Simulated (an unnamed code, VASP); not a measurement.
## MgCd3S4 in VASP and in the unnamed code

INCAR

```
  PREC = Accurate
  ENCUT = 520
  EDIFF = 1E-6
  ISMEAR = 0
  SIGMA = 0.1
  LREAL = F
  LASPH = T
  NELM = 60
  ALGO = Normal
  ISIF = 2
  LWAVE = F
  LCHARG = F
  GGA = PE
  NBANDS = 41
```

KPOINTS

```
Automatic mesh
0
Gamma
  4 4 2
```

Contents of POSCAR:

```
MgCd3S4
1.0
    4.0176605200      0.0000000000      0.0000000000
    0.0000000000      4.0176605200      0.0000000000
    0.0000000000      0.0000000000     11.3636600100
Mg Cd S
1 3 4
Direct
    0.0000000000      0.0000000000      0.0000000000
    0.5000000000      0.5000000000      0.2500000000
    0.0000000000      0.0000000000      0.5000000000
    0.5000000000      0.5000000000      0.7500000000
    0.0000000000      0.0000000000      0.2500000000
    0.5000000000      0.5000000000      0.5000000000
    0.0000000000      0.0000000000      0.7500000000
    0.5000000000      0.5000000000      0.0000000000
```

Input for the unnamed code:

```yaml
crystal:
  lattice:
    - [4.01766052, 0.0, 0.0]
    - [0.0, 4.01766052, 0.0]
    - [0.0, 0.0, 11.36366001]
  atoms:
    - { symbol: Mg, position: [0.0, 0.0, 0.0] }
    - { symbol: Cd, position: [0.5, 0.5, 0.25] }
    - { symbol: Cd, position: [0.0, 0.0, 0.5] }
    - { symbol: Cd, position: [0.5, 0.5, 0.75] }
    - { symbol: S, position: [0.0, 0.0, 0.25] }
    - { symbol: S, position: [0.5, 0.5, 0.5] }
    - { symbol: S, position: [0.0, 0.0, 0.75] }
    - { symbol: S, position: [0.5, 0.5, 0.0] }
basis:
  ecutwfc: 420
kpoints:
  mp_grid: { grid: [4, 4, 2] }
hamiltonian:
  xc: pbe
scf:
  occupations: { method: gaussian, width: 0.1 }
  lower_state_search: "off"
output:
  forces: true
  stress: true
  eigenvalues: true
```

Alike in both runs: task single point; functional PBE; k mesh 4 × 4 × 2; occupations gaussian, width 0.1 eV; no spin polarisation.

|  | VASP | unnamed code |
| --- | --- | --- |
| version | VASP 6.6.1 | unnamed code |
| potentials or method | VASP PAW PBE potentials, release 64 (Mg, Cd, S) | scalar-relativistic, plane waves, PAW |
| plane-wave cutoff (eV) | 520 | 420 |
| valence electrons in the cell | 62 | 94 |

VASP gave:

```
gap on the k mesh at the Fermi level (eV)                     : 0.21
least direct gap on the mesh (eV)                             : 0.81
pressure (GPa)                                                : -6.8
traceless stress, the component that is largest in VASP (GPa) : -0.25
rms of the force components (eV/Å)                            : 0.066
```

Question: Which values does the unnamed code return?

Answer: gap on the k mesh at the Fermi level (eV): 0.22; least direct gap on the mesh (eV): 0.83; pressure (GPa): -6.9; traceless stress, the component that is largest in VASP (GPa): -0.25; rms of the force components (eV/Å): 0.061.

Atom by atom the forces differ by 0.006 eV/Å (rms over components). With one functional, cell and mesh, what is left measures potentials, basis and numerics. VASP's potentials hold 62 valence electrons a cell and the unnamed code's 94, so a difference there can come from the potentials and not from the codes.

Time and hardware:

|  | VASP | unnamed code |
| --- | --- | --- |
| wall time | not given | 11 s |
| run on | 1 core | 1 thread |
| processor | Intel Xeon 6975P-C (Granite Rapids) | AMD EPYC (Zen 3) |
| launch command | `mpirun -np 1 vasp_std > vasp.out` | `dft run input.yaml --threads 1 --pin off --max-ram 2560MiB --backend cpu --events-out ev --progress --plain --runs-dir out` |

Each run was timed once on a host shared with other jobs, which can slow it. A run may also have computed things that aren't shown. The unnamed code was a development build. These times show the scale of the cost.
